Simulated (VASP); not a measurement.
Wanted: the native input for a VASP 6.6.1 run.

| Property | Result |
| --- | --- |
| Task | relaxation of cell and atoms |
| Functional | PBE |
| Potentials or basis | VASP PAW PBE potentials, release 64 (Ti_sv, Te, Se) |
| Cutoff | 500 eV |
| k mesh | 3 × 3 × 2 |
| Occupations | gaussian, width 0.15 eV |
| Spin | collinear spin |
| Starting moments | [1.0, 1.0, 1.0, 0.0, 0.0, 0.0] μB |
| Dipole correction | no |
| Further INCAR settings | ALGO = Normal; EDIFF = 1e-07; IBRION = 2; EDIFFG = -0.08; NSW = 36; ISIF = 3 |

The structure of Ti3Te2Se lies in POSCAR:

```
Ti3Te2Se
1.0
    2.5966476700     -4.9330543200      0.0000000000
    2.5966476700      4.9330543200      0.0000000000
    0.0000000000      0.0000000000      5.4474001900
Ti Te Se
3 2 1
Direct
    0.2069406300      0.2069406300      0.5000000000
    0.7930593700      0.7930593700      0.5000000000
    0.5000000000      0.5000000000      0.0000000000
    0.0000000000      0.5000000000      0.5000000000
    0.5000000000      0.0000000000      0.5000000000
    0.0000000000      0.0000000000      0.0000000000
```

The cell was generated, and may not be a known phase.

These files were run (other wordings do the same):

INCAR

```
SYSTEM = Ti3Te2Se
PREC = Accurate ; ENCUT = 500
EDIFF = 1E-7 ; ISMEAR = 0
SIGMA = 0.15 ; LREAL = .False.
LASPH = .True. ; NELM = 200
ALGO = Normal ; ISIF = 3
LWAVE = .False. ; LCHARG = .False.
ISPIN = 2 ; MAGMOM = 1 1 1 0 0 0
LORBIT = 11 ; LMAXMIX = 4
GGA = PE ; IBRION = 2
NSW = 36 ; EDIFFG = -0.08
GGA_COMPAT = .False. ; NELMIN = 4
```

KPOINTS

```
Automatic mesh
0
Gamma
  3 3 2
  0 0 0
```

Potentials or basis: VASP PAW PBE potentials, release 64 (Ti_sv, Te, Se).

Launch:

```sh
$ cat potpaw_PBE.64/Ti_sv/POTCAR potpaw_PBE.64/Te/POTCAR potpaw_PBE.64/Se/POTCAR > POTCAR
$ mpirun -np 1 vasp_std > vasp.out
```

It gave:

```
Relaxed volume                                        : 24.32 Å³/atom
Relaxed cell                                          : a = 6.199 Å, b = 6.199 Å, c = 4.368 Å, α = 90.00°, β = 90.00°, γ = 119.64°
Space group after relaxing (to 0.1 Å)                 : Cmmm (No. 65)
Energy gained by relaxing                             : 534.6 meV/atom
Ionic steps                                           : 16
Pressure after relaxing                               : 0.1 GPa
Largest force after relaxing                          : 0.064 eV/Å
Band gap on the k mesh                                : zero (filled and empty bands overlap)
Net moment                                            : 0.00 μB per cell
Valence electrons inside the program's atomic spheres : Ti 10.28, 10.19 (each value once); Te 3.40; Se 3.85
```

Caveat: the k points lie up to 0.72 Å⁻¹ apart in the final cell; a cell axis changed by over 15 % at a fixed basis, so the end point is rough; spin-orbit coupling is left out, which moves the levels of the heavy elements; the relaxation stopped at a loose force limit of 0.08 eV/Å, so its end isn't a converged minimum.

Run time: 51 min on 1 thread of Oxide Virtual Turin-like Processor, with other jobs on the host, peak memory 0.32 GiB.
